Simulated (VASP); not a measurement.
A run of VASP 6.6.1 is set up as follows.

Contents of INCAR:

```
PREC = Accurate ; ENCUT = 600
EDIFF = 1E-6 ; ISMEAR = 0
SIGMA = 0.15 ; LREAL = F
LASPH = T ; NELM = 120
ALGO = Normal ; ISIF = 2
LWAVE = F ; LCHARG = F
GGA = PE ; NBANDS = 33
GGA_COMPAT = F
```

File KPOINTS:

```
regular mesh
0
Gamma
  3 3 3
```

POSCAR

```
Mg2Ga2O3
1.0
    2.9264203746      1.6895695911      3.6193818499
   -2.9264203746      1.6895695911      3.6193818499
    0.0000000000     -3.3791391821      3.6193818499
Mg Ga O
2 2 3
Direct
    0.7491005474      0.7491005474      0.7491005474
    0.2508994526      0.2508994526      0.2508994526
    0.5000000000      0.5000000000      0.5000000000
    0.0000000000      0.0000000000      0.0000000000
    0.5000000000      0.5000000000      0.0000000000
    0.0000000000      0.5000000000      0.5000000000
    0.5000000000      0.0000000000      0.5000000000
```

Potentials or basis: VASP PAW PBE potentials, release 64 (Mg, Ga_d, O).

The run is started by

```console
$ cat potpaw_PBE.64/Mg/POTCAR potpaw_PBE.64/Ga_d/POTCAR potpaw_PBE.64/O/POTCAR > POTCAR
$ mpirun -np 1 vasp_std > vasp.out
```

What does it give for the largest force?

0.005 eV/Å.

Estimate the band gap on the k mesh.

zero (bands 24 and 25 overlap by 0.02 eV).

What does it give for the pressure?

-0.4 GPa.

Stress tensor (GPa, compression positive):
```
-0.22  0.00  0.00
 0.00 -0.22  0.00
 0.00  0.00 -0.72
```

Caveat: the k points lie up to 0.46 Å⁻¹ apart.

Timing: a run of the PBE single point behind this (7 atoms in its input) needed 21 s of wall time on one MPI rank of Intel Xeon 8481C. The host was shared with other jobs.
